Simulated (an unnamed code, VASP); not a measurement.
# AlN: VASP beside the unnamed code

Contents of INCAR:

```
SYSTEM = AlN
ALGO = Normal
EDIFF = 1E-6
EDIFFG = -0.01
ENCUT = 520
IBRION = 2
ISIF = 2
ISMEAR = 0
LASPH = .TRUE.
LCHARG = .FALSE.
LREAL = .FALSE.
LWAVE = .FALSE.
NELM = 80
NSW = 50
PREC = Accurate
SIGMA = 0.05
```

File KPOINTS:

```
k-points
0
G
  9 9 6
  0 0 0
```

POSCAR

```
AlN
1.0
    3.0577000000      0.0000000000      0.0000000000
   -1.5288500000      2.6480458772      0.0000000000
    0.0000000000      0.0000000000      5.1413000000
Al N
2 2
Direct
    0.3333333333      0.6666666667      0.0015210172
    0.6666666667      0.3333333333      0.5015210172
    0.3333333333      0.6666666667      0.3834789828
    0.6666666667      0.3333333333      0.8834789828
```

Input for the unnamed code:

```yaml
crystal:
  lattice:
    - [3.0577, 0.0, 0.0]
    - [-1.52885, 2.6480458772, 0.0]
    - [0.0, 0.0, 5.1413]
  atoms:
    - { symbol: Al, position: [0.3333333333, 0.6666666667, 0.0015210172] }
    - { symbol: Al, position: [0.6666666667, 0.3333333333, 0.5015210172] }
    - { symbol: "N", position: [0.3333333333, 0.6666666667, 0.3834789828] }
    - { symbol: "N", position: [0.6666666667, 0.3333333333, 0.8834789828] }
basis:
  ecutwfc: 520.0
kpoints:
  mp_grid: { grid: [9, 9, 6] }
hamiltonian:
  xc: lda
  pseudopotentials: { kind: paw, paw: { folder: soft_1 } }
scf:
  occupations: { method: gaussian, width: 0.05 }
output:
  forces: true
  stress: true
  eigenvalues: true
relax:
  adjacent_minimum: "off"
  f_tol: 0.01
  max_steps: 30
```

Alike in both runs: task relaxation of the atoms; functional LDA; k mesh 9 × 9 × 6; occupations gaussian, width 0.05 eV; no spin polarisation.

|  | VASP | unnamed code |
| --- | --- | --- |
| version | VASP 6.6.1 | unnamed code |
| potentials or method | VASP PAW LDA potentials, release 64 (Al, N), cutoff 520 eV | scalar-relativistic, plane waves, PAW |
| valence electrons in the cell | 16 | 16 |

|  | VASP | unnamed code | unnamed code less VASP |
| --- | --- | --- | --- |
| gap on the k mesh at the Fermi level, each at its own relaxed structure (eV) | 4.24 | 4.23 | -0.005 |

LDA's correlation is that of Perdew and Zunger in VASP and of Perdew and Wang (1992) in the unnamed code. The unnamed code's warnings: stress scf threshold loose.

How long it took:

- unnamed code: 11 s of wall time on 1 thread of an Intel Xeon Platinum 8259CL (Skylake/Cascade Lake), started by `dft run input.yaml --threads 1 --pin off --max-ram 2048MiB --backend cpu --events-out ev --progress --plain --runs-dir out`.

Each time is that of a single run on a shared host, so it is rough. The unnamed code's time covers its whole relaxation, of 5 steps. The unnamed code was a development build.
